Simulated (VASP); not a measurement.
# NbP (P-6m2) in VASP: notebook

NbP is run at these levels: PBE; tasks: single point, relaxation of cell and atoms.

Program: VASP 6.6.1. These are calculated values, not measurements. Logs are shortened: lines on timing, memory, paths and dates and some standing lists are left out, and cuts for length are marked.

## Step 1: The cell of the first run

The structure is hexagonal, space group P-6m2 (No. 187). The conventional cell has a = 3.331 Å, b = 3.331 Å, c = 3.340 Å, α = 90.00°, β = 90.00°, γ = 120.00°. Nb (site symmetry -6m2) has 6 P at 2.55 Å and 8 Nb at 3.33 to 3.34 Å within 3.4 Å. P (site symmetry -6m2) has 6 Nb at 2.55 Å and 8 P at 3.33 to 3.34 Å within 3.4 Å.

## Step 2: Single point, PBE

INCAR reads:

```
ALGO     = Normal         # electronic algorithm
EDIFF    = 1E-6           # SCF threshold, eV
ENCUT    = 520            # plane-wave cutoff, eV
GGA      = PE             # functional
ISIF     = 2              # what is computed and relaxed
ISMEAR   = 0              # smearing method
LASPH    = True           # aspherical terms in the spheres
LCHARG   = False          # write CHGCAR
LREAL    = False          # projectors in reciprocal space
LWAVE    = False          # write WAVECAR
NBANDS   = 16             # bands
NELM     = 80             # most SCF steps
PREC     = Accurate       # precision mode
SIGMA    = 0.1            # smearing width, eV
```

KPOINTS reads:

```
k-points
0
Gamma
  15 15 12
```

POSCAR reads:

```
NbP
1.0
    3.3313523802      0.0000000000      0.0000000000
   -1.6656761901      2.8850357902      0.0000000000
    0.0000000000      0.0000000000      3.3397108937
Nb P
1 1
Direct
    0.6666666667      0.3333333333      0.5000000000
    0.3333333333      0.6666666667      0.0000000000
```

Potentials or basis: VASP PAW PBE potentials, release 64 (Nb_sv, P).

Run with:

```sh
$ cat potpaw_PBE.64/Nb_sv/POTCAR potpaw_PBE.64/P/POTCAR > POTCAR
$ mpirun -np 1 vasp_std > vasp.out
```

OUTCAR:

```text
EDIFF = 1E-6
   ENCUT = 520
   GGA = PE
   ISIF = 2
   ISMEAR = 0
   LASPH = True
   LREAL = False
   NELM = 80
   PREC = Accurate

 ion  position               nearest neighbor table
   1  0.667  0.333  0.500-   2 2.55   2 2.55   2 2.55   2 2.55   2 2.55   2 2.55
   2  0.333  0.667  0.000-   1 2.55   1 2.55   1 2.55   1 2.55   1 2.55   1 2.55

  LATTYP: Found a hexagonal cell.
 ALAT       =     3.3313523802
 C/A-ratio  =     1.0025090451

  Lattice vectors:

 A1 = (   3.3313523802,   0.0000000000,   0.0000000000)
 A2 = (  -1.6656761901,   2.8850357902,   0.0000000000)
 A3 = (   0.0000000000,   0.0000000000,   3.3397108937)

Analysis of symmetry for initial positions (statically):
=====================================================================
 Subroutine PRICEL returns:
 Original cell was already a primitive cell.

 Routine SETGRP: Setting up the symmetry group for a
 hexagonal supercell.

 Subroutine GETGRP returns: Found 12 space group operations
 (whereof 12 operations were pure point group operations)
 out of a pool of 24 trial point group operations.

The static configuration has the point symmetry D_3h.

Analysis of symmetry for dynamics (positions and initial velocities):
=====================================================================
 Subroutine PRICEL returns:
 Original cell was already a primitive cell.

 Routine SETGRP: Setting up the symmetry group for a
 hexagonal supercell.

 Subroutine GETGRP returns: Found 12 space group operations
 (whereof 12 operations were pure point group operations)
 out of a pool of 24 trial point group operations.

The dynamic configuration has the point symmetry D_3h.

 Subroutine INISYM returns: Found 12 space group operations
 (whereof 12 operations are pure point group operations),
 and found     1 'primitive' translations

----------------------------------------------------------------------------------------

                                     Primitive cell

  volume of cell :      32.0982

  direct lattice vectors                    reciprocal lattice vectors
     3.331352380  0.000000000  0.000000000     0.300178392  0.173308075  0.000000000
    -1.665676190  2.885035790  0.000000000     0.000000000  0.346616151  0.000000000
     0.000000000  0.000000000  3.339710894     0.000000000  0.000000000  0.299427116

  length of vectors
     3.331352380  3.331352380  3.339710894     0.346616151  0.346616151  0.299427116

  position of ions in fractional coordinates (direct lattice)
     0.666666667  0.333333333  0.500000000
     0.333333333  0.666666667  0.000000000

  ion indices of the primitive-cell ions
   primitive index   ion index
                 1           1
                 2           2

----------------------------------------------------------------------------------------

 KPOINTS: k-points

Automatic generation of k-mesh.
 Grid dimensions read from file:
 generate k-points for:   15   15   12

 Generating k-lattice:

  Cartesian coordinates                     Fractional coordinates (reciprocal lattice)
     0.020011893  0.011553872  0.000000000     0.066666667  0.000000000  0.000000000
     0.000000000  0.023107743  0.000000000     0.000000000  0.066666667  0.000000000
     0.000000000  0.000000000  0.024952260     0.000000000  0.000000000  0.083333333

  Length of vectors
     0.023107743  0.023107743  0.024952260

  Shift w.r.t. Gamma in fractional coordinates (k-lattice)
     0.000000000  0.000000000  0.000000000

 Subroutine IBZKPT returns following result:
 ===========================================

 Found    189 irreducible k-points:

 Following reciprocal coordinates:
            Coordinates               Weight
  0.000000  0.000000  0.000000      1.000000
  0.066667 -0.000000  0.000000      6.000000
  0.133333  0.000000  0.000000      6.000000
  0.200000 -0.000000  0.000000      6.000000
  0.266667  0.000000  0.000000      6.000000
  0.333333  0.000000  0.000000      6.000000
[... 16 lines left out ...]
  0.333333  0.200000  0.000000     12.000000
  0.400000  0.200000  0.000000      6.000000
 [... further k-points ...]
   k-points           NKPTS =    189   k-points in BZ     NKDIM =    189   number of bands    NBANDS=     16
   number of dos      NEDOS =    301   number of ions     NIONS =      2
   total plane-waves  NPLWV =  21952
   dimension x,y,z NGX =    28 NGY =   28 NGZ =   28
   dimension x,y,z NGXF=    56 NGYF=   56 NGZF=   56
   ions per type =               1   1
   NGX,Y,Z   is equivalent  to a cutoff of  13.97, 13.97, 13.94 a.u.
   NGXF,Y,Z  is equivalent  to a cutoff of  27.95, 27.95, 27.88 a.u.
 SYSTEM =  unknown system
   PREC   = accura    normal or accurate (medium, high low for compatibility)
   ISTART =      0    job   : 0-new  1-cont  2-samecut
   ICHARG =      2    charge: 1-file 2-atom 10-const
   ISPIN  =      1    spin polarized calculation?
   LNONCOLLINEAR =      F non collinear calculations
   LSORBIT =      F    spin-orbit coupling
   LASPH  =      T    aspherical Exc in radial PAW
   ENCUT  =  520.0 eV  38.22 Ry    6.18 a.u.   6.19  6.19  6.21*2*pi/ulx,y,z
   NELM   =     80;   NELMIN=  2; NELMDL= -5     # of ELM steps
   EDIFF  = 0.1E-05   stopping-criterion for ELM
   LREAL  =      F    real-space projection
   EDIFFG = 0.1E-04   stopping-criterion for IOM
   NSW    =      0    number of steps for IOM
   IBRION =     -1    ionic relax: 0-MD 1-quasi-New 2-CG
   NFREE  =      0    steps in history (QN), initial steepest desc. (CG)
   ISIF   =      2    stress and relaxation
   ISYM   =      2    0-nonsym 1-usesym 2-fastsym
   POTIM  = 0.5000    time-step for ionic-motion
   TEBEG  =    0.0;   TEEND  =   0.0 temperature during run
   PSTRESS=    0.0 pullay stress
   NELECT =      18.0000    total number of electrons
   NUPDOWN=      -1.0000    fix difference up-down
   EMIN   =  10.00;   EMAX   =-10.00  energy-range for DOS
   EFERMI =   0.00;   METHOD = LEGACY
   ISMEAR =     0;   SIGMA  =   0.10  broadening in eV -4-tet -1-fermi 0-gaus
   EFERMI_NEDOS =   21; number of points for ismear=-14 and -15
   IALGO  =     38    algorithm
   IMIX   =      4    mixing-type and parameters
     AMIX     =   0.40;   BMIX     =  1.00
     AMIX_MAG =   1.60;   BMIX_MAG =  1.00
  volume/ion in A,a.u.               =      16.05       108.30
  Fermi-wavevector in a.u.,A,eV,Ry     =   1.350016  2.551160 24.797190  1.822542
  Thomas-Fermi vector in A             =   2.477555
   LORBIT       =      0    0 simple, 1 ext, 2 COOP (PROOUT), +10 PAW based schemes
   GGA     = PE    functional components
   LHFCALC =     F    Hartree Fock is set to
   AEXX    =    0.0000 exact exchange contribution
   IVDW    =     0    specifies the selected vdW correction
   LEPSILON=     F    determine dielectric tensor
   LRPA    =     F    only Hartree local field effects (RPA)
 non-spin polarized calculation
 Gauss-broadening in eV      SIGMA  =   0.10
  energy-cutoff  :      520.00
  volume of cell :       32.10
 maximum number of plane-waves:       889
 NGX is ok and might be reduce to    28
   NGX = 13   NGY = 13   NGZ = 13

 number of electron      18.0000000 magnetization

 Free energy of the ion-electron system (eV)
  ---------------------------------------------------
  ext. energy  EPLUGINS =         0.00000000
  ---------------------------------------------------
  free energy    TOTEN  =       -17.63806230 eV

  energy without entropy =      -17.63610065  energy(sigma->0) =      -17.63708148

 E-fermi :  10.4122     XC(G=0): -12.0047

 val. band max:       10.3652871523   @ k =   0.4667   0.0667   0.5000
 cond. band min:      10.4339867448   @ k =   0.3333   0.2667   0.0000
 fundamental gap:      0.0686995925
 Fermi energy:        10.4121823945

 k-point     1 :       0.0000    0.0000    0.0000
  band No.  band energies     occupation
      1     -44.3593      2.00000
      2     -20.4032      2.00000
      3     -20.2567      2.00000
      4     -20.2567      2.00000
      5      -2.1086      2.00000
      6       7.7220      2.00000
[... 8 lines left out ...]
     15      19.6668      0.00000
     16      19.9264      0.00000

 k-point     2 :       0.0667   -0.0000    0.0000
  band No.  band energies     occupation
      1     -44.3578      2.00000
      2     -20.4009      2.00000
      3     -20.2734      2.00000
      4     -20.2604      2.00000
      5      -2.0332      2.00000
      6       7.6731      2.00000
[... 8 lines left out ...]
     15      19.3321      0.00000
     16      20.1778      0.00000

 k-point     3 :       0.1333    0.0000    0.0000
  band No.  band energies     occupation
      1     -44.3534      2.00000
      2     -20.3945      2.00000
      3     -20.3204      2.00000
      4     -20.2710      2.00000
      5      -1.8131      2.00000
      6       7.3550      2.00000
[... 8 lines left out ...]
     15      19.1549      0.00000
     16      20.8524      0.00000

 k-point     4 :       0.2000   -0.0000    0.0000
  band No.  band energies     occupation
      1     -44.3470      2.00000
      2     -20.3890      2.00000
      3     -20.3850      2.00000
      4     -20.2865      2.00000
      5      -1.4665      2.00000
      6       6.7679      2.00000
[... 8 lines left out ...]
     15      19.4956      0.00000
     16      21.7740      0.00000

 k-point     5 :       0.2667    0.0000    0.0000
  band No.  band energies     occupation
      1     -44.3396      2.00000
      2     -20.4667      2.00000
      3     -20.3741      2.00000
      4     -20.3043      2.00000
      5      -1.0249      2.00000
      6       6.0998      2.00000
[... 8 lines left out ...]
     15      20.5431      0.00000
     16      21.6552      0.00000

 k-point     6 :       0.3333    0.0000    0.0000
  band No.  band energies     occupation
      1     -44.3326      2.00000
      2     -20.5400      2.00000
      3     -20.3636      2.00000
      4     -20.3212      2.00000
      5      -0.5387      2.00000
      6       5.4520      2.00000
[... 8 lines left out ...]
     15      20.5453      0.00000
     16      22.0356      0.00000
[... 267 lines left out ...]
 k-point    21 :       0.2000    0.2000    0.0000
  band No.  band energies     occupation
      1     -44.3308      2.00000
      2     -20.5241      2.00000
      3     -20.3611      2.00000
      4     -20.3599      2.00000
      5      -0.4217      2.00000
      6       5.5804      2.00000
[... 8 lines left out ...]
     15      20.6846      0.00000
     16      21.6463      0.00000

 k-point    22 :       0.2667    0.2000    0.0000
  band No.  band energies     occupation
      1     -44.3256      2.00000
      2     -20.5589      2.00000
      3     -20.3916      2.00000
      4     -20.3534      2.00000
      5       0.0018      2.00000
      6       5.2388      2.00000
[... 8 lines left out ...]
     15      21.3142      0.00000
     16      21.6506      0.00000

 k-point    23 :       0.3333    0.2000    0.0000
  band No.  band energies     occupation
      1     -44.3221      2.00000
      2     -20.5807      2.00000
      3     -20.4148      2.00000
      4     -20.3481      2.00000
      5       0.3320      2.00000
      6       4.9934      2.00000
[... 8 lines left out ...]
     15      21.2799      0.00000
     16      21.7963      0.00000

 k-point    24 :       0.4000    0.2000    0.0000
  band No.  band energies     occupation
      1     -44.3208      2.00000
      2     -20.5881      2.00000
      3     -20.4233      2.00000
      4     -20.3463      2.00000
      5       0.4602      2.00000
      6       4.9004      2.00000
[... 8 lines left out ...]
     15      21.1164      0.00000
     16      21.8932      0.00000

 [... further k-points ...]

------------------------ aborting loop because EDIFF is reached ----------------------------------------

  FORCE on cell =-STRESS in cart. coord.  units (eV):
  Direction    XX          YY          ZZ          XY          YZ          ZX
  --------------------------------------------------------------------------------------
  -------------------------------------------------------------------------------------
  Total       -0.0753050     -0.0753050     -0.0904773     -0.0000000      0.0000000      0.0000000
  in kB       -3.7588368     -3.7588368     -4.5161623     -0.0000000      0.0000000      0.0000000
  external PRESSURE =      -4.0112786 kB  Pullay stress =       0.0000000 kB

 VOLUME and BASIS-vectors are now :
 -----------------------------------------------------------------------------
  energy-cutoff  :      520.00
  volume of cell :       32.10
      direct lattice vectors                 reciprocal lattice vectors
     3.331352380  0.000000000  0.000000000     0.300178392  0.173308075  0.000000000
    -1.665676190  2.885035790  0.000000000     0.000000000  0.346616151  0.000000000
     0.000000000  0.000000000  3.339710894     0.000000000  0.000000000  0.299427116

 POSITION                                       TOTAL-FORCE (eV/Angst)
 -----------------------------------------------------------------------------------
      1.66568      0.96168      1.66986        -0.000000      0.000000      0.000000
     -0.00000      1.92336      0.00000         0.000000      0.000000      0.000000
 -----------------------------------------------------------------------------------
    total drift:                               -0.000000      0.000000      0.000000

  FREE ENERGIE OF THE ION-ELECTRON SYSTEM (eV)
  ---------------------------------------------------
  free  energy   TOTEN  =       -17.6380622992 eV

  energy  without entropy=      -17.6361006518  energy(sigma->0) =      -17.63708148
```

Wall time 2.5 min (1 thread of Intel Xeon 8259CL, shared host); peak memory 0.23 GiB.

Results:

```
Free energy            : -17.6381 eV
Pressure               : -0.4 GPa
Band gap on the k mesh : zero (bands 9 and 10 overlap by 0.52 eV)
```

## Step 3: Relaxation of cell and atoms, PBE

INCAR reads:

```
SYSTEM = NbP
  PREC = Accurate
  ENCUT = 600
  EDIFF = 1E-6
  ISMEAR = 0
  SIGMA = 0.1
  LREAL = .FALSE.
  LASPH = .TRUE.
  NELM = 100
  ALGO = Normal
  ISIF = 3
  LWAVE = .FALSE.
  LCHARG = .FALSE.
  GGA = PE
  IBRION = 2
  NSW = 80
  EDIFFG = -0.01
```

KPOINTS reads:

```
regular mesh
0
G
  15 15 12
  0 0 0
```

POSCAR reads:

```
NbP
1.0
    3.3396515141      0.0000000000      0.0000000000
   -1.6698257570      2.8922230510      0.0000000000
    0.0000000000      0.0000000000      3.3271068159
Nb P
1 1
Direct
    0.6666666667      0.3333333333      0.5000000000
    0.3333333333      0.6666666667      0.0000000000
```

Potentials or basis: VASP PAW PBE potentials, release 64 (Nb_sv, P).

Run with:

```sh
$ cat potpaw_PBE.64/Nb_sv/POTCAR potpaw_PBE.64/P/POTCAR > POTCAR
$ mpirun -np 1 vasp_std > vasp.out
```

It took 6.7 min on 1 thread of Intel Xeon 8259CL, shared host; peak memory 0.25 GiB.

It converged, with:

```
Free energy                           : -17.6382 eV
Relaxed volume                        : 16.01 Å³/atom
Relaxed cell                          : a = 3.329 Å, b = 3.329 Å, c = 3.338 Å, α = 90.00°, β = 90.00°, γ = 120.00°
Space group after relaxing (to 0.1 Å) : P-6m2 (No. 187)
Energy gained by relaxing             : 0.3 meV/atom
Ionic steps                           : 5
Pressure after relaxing               : 0.0 GPa
Band gap on the k mesh                : zero (bands 9 and 10 overlap by 0.52 eV)
```

The path:
| step | energy change (eV) | largest force (eV/Å) | pressure (GPa) | volume (Å³) |
| --- | --- | --- | --- | --- |
| 1 | 0.0000 | 0.0000 | -0.38 | 32.14 |
| 2 | -0.0005 | 0.0000 | 0.46 | 31.96 |
| 3 | -0.0005 | 0.0000 | 0.35 | 31.99 |
| 4 | -0.0005 | 0.0000 | -0.28 | 32.07 |
| 5 | -0.0006 | 0.0000 | 0.01 | 32.03 |

Final structure:
```cif
data_structure
_symmetry_space_group_name_H-M 'P 1'
_symmetry_Int_Tables_number 1
_cell_length_a 3.3286
_cell_length_b 3.3286
_cell_length_c 3.3378
_cell_angle_alpha 90.000
_cell_angle_beta 90.000
_cell_angle_gamma 120.000
_cell_volume 32.03
loop_
_atom_site_label
_atom_site_type_symbol
_atom_site_fract_x
_atom_site_fract_y
_atom_site_fract_z
_atom_site_occupancy
Nb1 Nb 0.66667 0.33333 0.50000 1
P1 P 0.33333 0.66667 0.00000 1
```

Levels at points of the mesh, in eV from the Fermi level:
| k point | band 6 | band 7 | band 8 | band 9 | band 10 | band 11 | band 12 | band 13 |
| --- | --- | --- | --- | --- | --- | --- | --- | --- |
| (0.00, 0.00, 0.00) | -2.70 | -2.01 | -2.01 | -0.24 | 1.82 | 1.82 | 4.70 | 4.70 |
| (0.00, 0.00, 0.50) | -6.53 | -1.36 | -1.36 | -0.23 | -0.23 | 2.56 | 3.58 | 3.58 |
